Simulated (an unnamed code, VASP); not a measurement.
PtPb: VASP beside the unnamed code

```xyz
4
Lattice="4.2215 0.0000 0.0000 -2.1107 3.6559 0.0000 0.0000 0.0000 5.4194" Properties=species:S:1:pos:R:3 pbc="T T T"
Pt    0.0000    2.4373    1.3548
Pt    2.1107    1.2186    4.0645
Pb    0.0000    0.0000    0.0000
Pb    0.0000    0.0000    2.7097
```

Change from the starting cell: volume scaled by 0.98, PAW files.

Alike in both runs: task electric field gradients; functional LDA; k mesh 10 × 10 × 7; occupations fermi-dirac, width 0.05 eV; no spin polarisation.

```csv
,VASP,unnamed code
version,VASP 6.6.1,unnamed code
potentials or method,"VASP PAW LDA potentials, release 64 (Pt_sv_GW, Pb_d)","PAW with the unnamed code's default frozen-core files, scalar-relativistic"
plane-wave cutoff (eV),430,420
valence electrons in the cell,64,64
```

The unnamed code gave:

```
size of Vzz on the site where it differs most (V/Å²) : 83.6
```

Task: What did VASP give for the same quantities?

Result: Size of Vzz on the site where it differs most (V/Å²): 9.4.

LDA's correlation is that of Perdew and Zunger in VASP and of Perdew and Wang (1992) in the unnamed code. One of these differences is far larger than is usual between the two programs; its cause wasn't traced.

Spin-orbit coupling is off throughout.

Run times:

- unnamed code: 13 s of wall time on 1 thread of an Arm Neoverse V2, started by `dft run input.yaml --threads 1 --pin off --max-ram 4096MiB --backend cpu --events-out ev --progress --plain --runs-dir out`.

Each time is that of a single run on a host shared with other jobs, which can slow it. A run may also have computed things that aren't shown. The unnamed code was a development build.
